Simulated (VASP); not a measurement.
# Ta2Tl (C15 type): single point with PBEsol

The system is Ta2Tl (C15 type).

```xyz
6
Lattice="0.0000 3.9250 3.9250 3.9250 0.0000 3.9250 3.9250 3.9250 0.0000" Properties=species:S:1:pos:R:3 pbc="T T T"
Tl    0.9813    0.9813    0.9813
Tl   -0.9813   -0.9813   -0.9813
Ta    3.9250    3.9250    3.9250
Ta    1.9625    1.9625    3.9250
Ta    1.9625    3.9250    1.9625
Ta    3.9250    1.9625    1.9625
```

```yaml
Program: VASP 6.6.1
Task: single point
Functional: PBEsol
Potentials_or_basis: VASP PAW PBE potentials, release 64 (Tl_d, Ta_pv)
Cutoff: 520 eV
k_mesh: 7 × 7 × 7
Occupations: fermi-dirac, width 0.05 eV
Spin: no spin polarisation
```

- Pressure: 0.1 GPa
- Band gap on the k mesh: zero (bands 35 and 36 overlap by 0.62 eV)

Levels at points of the mesh, in eV from the Fermi level:
| k point | band 33 | band 34 | band 35 | band 36 | band 37 | band 38 |
| --- | --- | --- | --- | --- | --- | --- |
| (0.00, 0.00, 0.00) | -1.55 | 0.45 | 0.45 | 0.45 | 2.37 | 3.05 |

Run time: 73 s on 1 thread of Intel(R) Xeon(R) 6975P-C (Granite Rapids), with other jobs on the host, peak memory 0.29 GiB.

Caveat: the PAW data sets were made with another functional, which shifts forces and pressure a little; spin-orbit coupling is left out, which moves the levels of the heavy elements.
